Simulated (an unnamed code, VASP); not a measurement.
This is a calculation of IrS for VASP 6.6.1.

INCAR

```
SYSTEM = IrS
PREC = Accurate ; ENCUT = 500
EDIFF = 1E-6 ; ISMEAR = -1
SIGMA = 0.05 ; LREAL = .FALSE.
LASPH = .TRUE. ; NELM = 120
ALGO = Normal ; ISIF = 2
LWAVE = .FALSE. ; LCHARG = .TRUE.
GGA = PE ; LELF = .TRUE.
LVHAR = .TRUE. ; NBANDS = 14
GGA_COMPAT = .FALSE.
```

The input KPOINTS:

```
regular mesh
0
G
  9 9 6
  0 0 0
```

POSCAR

```
IrS
1.0
    3.4662771480      0.0000000000      0.0000000000
   -1.7331385690      3.0018840643      0.0000000000
    0.0000000000      0.0000000000      4.3165208041
Ir S
1 1
Direct
    0.0000000000      0.0000000000      0.5000000000
    0.6666666700      0.3333333300      0.0000000000
```

Potentials or basis: VASP PAW PBE potentials, release 64 (Ir, S).

Run with:

```console
$ cat potpaw_PBE.64/Ir/POTCAR potpaw_PBE.64/S/POTCAR > POTCAR
$ mpirun -np 1 vasp_std > vasp.out
```

Task: Set up the same calculation for the unnamed code. Potentials there: all-electron LAPW, scalar-relativistic.

Result: As run (the cutoff follows the program's own potentials):

File input.yaml:

```yaml
crystal:
  lattice:
    - [3.466277148, 0.0, 0.0]
    - [-1.733138569, 3.0018840643, 0.0]
    - [0.0, 0.0, 4.3165208041]
  atoms:
    - { symbol: Ir, position: [0.0, 0.0, 0.5] }
    - { symbol: S, position: [0.66666667, 0.33333333, 0.0] }
kpoints:
  mp_grid: { grid: [9, 9, 6] }
scf:
  occupations: { method: fermi_dirac, width: 0.05 }
hamiltonian:
  xc: pbe
  pseudopotentials: { kind: all_electron, lapw: { basis_error: 0.0005 } }
output:
  forces: true
  stress: true
  eigenvalues: true
```

Potentials or basis: all-electron LAPW, scalar-relativistic.

Launch:

```sh
$ dft run input.yaml --threads 1 --pin off --max-ram 3072MiB --backend cpu --events-out ev --progress --plain --runs-dir out
```

Both were run:

|  | VASP | unnamed code | unnamed code less VASP |
| --- | --- | --- | --- |
| gap on the k mesh at the Fermi level (eV) | none | none | - |
| pressure (GPa) | -27.7 | -27.7 | +0.01 |
| traceless stress, the component that is largest in VASP (GPa) | -7.03 | -6.96 | +0.063 |

A gap of «none» marks a metal or a gap that the smearing closes. The unnamed code ran all-electron here, and VASP with PAW potentials.

Neither program's run includes spin-orbit coupling.

Run times:

|  | VASP | unnamed code |
| --- | --- | --- |
| wall time | not given | 14 s |
| run on | 1 core | 1 thread |
| processor | Intel Xeon 8259CL | Arm Neoverse V2 |
| launch command | `mpirun -np 1 vasp_std > vasp.out` | `dft run input.yaml --threads 1 --pin off --max-ram 3072MiB --backend cpu --events-out ev --progress --plain --runs-dir out` |

Each time is that of a single run on a host shared with other jobs, which can slow it. A time includes anything else that the run computed. The unnamed code was a development build.
